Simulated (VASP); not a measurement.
A run of VASP 6.6.1 is set up as follows.

The input INCAR:

```
PREC = Accurate
ENCUT = 520
EDIFF = 1E-6
ISMEAR = 0
SIGMA = 0.05
LREAL = F
LASPH = T
NELM = 80
ALGO = Normal
ISIF = 2
LWAVE = F
LCHARG = F
GGA = PE
NBANDS = 14
```

File KPOINTS:

```
Automatic mesh
0
Gamma
  14 14 14
```

Contents of POSCAR:

```
CoO
1.0
    0.0000000000      2.0778836373      2.0778836373
    2.0778836373      0.0000000000      2.0778836373
    2.0778836373      2.0778836373      0.0000000000
Co O
1 1
Direct
    0.0000000000      0.0000000000      0.0000000000
    0.5000000000      0.5000000000      0.5000000000
```

Potentials or basis: VASP PAW PBE potentials, release 64 (Co, O).

The run is started by

```bash
$ cat potpaw_PBE.64/Co/POTCAR potpaw_PBE.64/O/POTCAR > POTCAR
$ mpirun -np 1 vasp_std > vasp.out
```

Predict the pressure.

-7.9 GPa.

Caveat: an odd number of electrons without spin polarisation forces a metal; a magnetic or distorted state may lie lower; the run has no spin polarisation; semilocal functionals often make such compounds metallic where correlation or magnetic order opens a gap, which also shifts bond lengths. Spin polarisation is off, so any magnetic state and its effect on volume and gap are missing.

The PBE single point behind this (2 atoms in its input) took 24 s on one MPI rank of Intel Xeon 6975P-C. The host was shared, so the time is rough.
